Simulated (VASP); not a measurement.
**NaSnBr3: single point with r2SCAN**

Crystal: NaSnBr3.

```
Na Sn Br
1.0
     5.85553    0.00000    0.00000
     0.00000    5.85553    0.00000
     0.00000    0.00000    5.85553
Na Sn Br
1 1 3
Direct
  0.00000 0.00000 0.00000
  0.50000 0.50000 0.50000
  0.50000 0.50000 0.00000
  0.50000 0.00000 0.50000
  0.00000 0.50000 0.50000
```

- Program: VASP 6.6.1
- Task: single point
- Functional: r2SCAN
- Potentials or basis: VASP PAW PBE potentials, release 64 (Na_pv, Sn_d, Br)
- Cutoff: 520 eV
- k mesh: 4 × 4 × 4
- Occupations: gaussian, width 0.01 eV
- Spin: no spin polarisation
- Dipole correction: no
- Further INCAR settings: ALGO = Normal; EDIFF = 1e-07; NBANDS = 29

```json
{
  "Pressure": "-0.6 GPa",
  "Band gap on the k mesh": "0.77 eV"
}
```

Levels at points of the mesh, in eV from the valence-band top:
| k point | band 17 | band 18 | band 19 | band 20 | band 21 | band 22 | band 23 | band 24 | band 25 | band 26 |
| --- | --- | --- | --- | --- | --- | --- | --- | --- | --- | --- |
| (0.00, 0.00, 0.00) | -3.21 | -3.21 | -3.18 | -3.18 | -3.18 | 1.18 | 4.94 | 4.94 | 5.21 | 5.21 |
| (0.50, 0.00, 0.00) | -3.45 | -3.31 | -3.18 | -3.18 | -2.12 | 1.67 | 2.52 | 3.30 | 4.68 | 4.68 |
| (0.50, 0.50, 0.00) | -3.55 | -3.43 | -3.43 | -2.73 | -1.02 | 1.25 | 1.25 | 2.81 | 4.23 | 4.45 |
| (0.50, 0.50, 0.50) | -3.55 | -2.72 | -2.72 | -2.72 | 0.00 | 0.77 | 0.77 | 0.77 | 2.02 | 5.66 |

Wall time 5.4 min on 1 thread of Intel Xeon 8481C, on a shared host, peak memory 0.39 GiB.

Caveat: semilocal functionals underestimate gaps, and a narrow one can read as zero; the PAW data sets were made with another functional, which shifts forces and pressure a little; spin-orbit coupling is left out, which moves the levels of the heavy elements. A k mesh can miss the band edges.
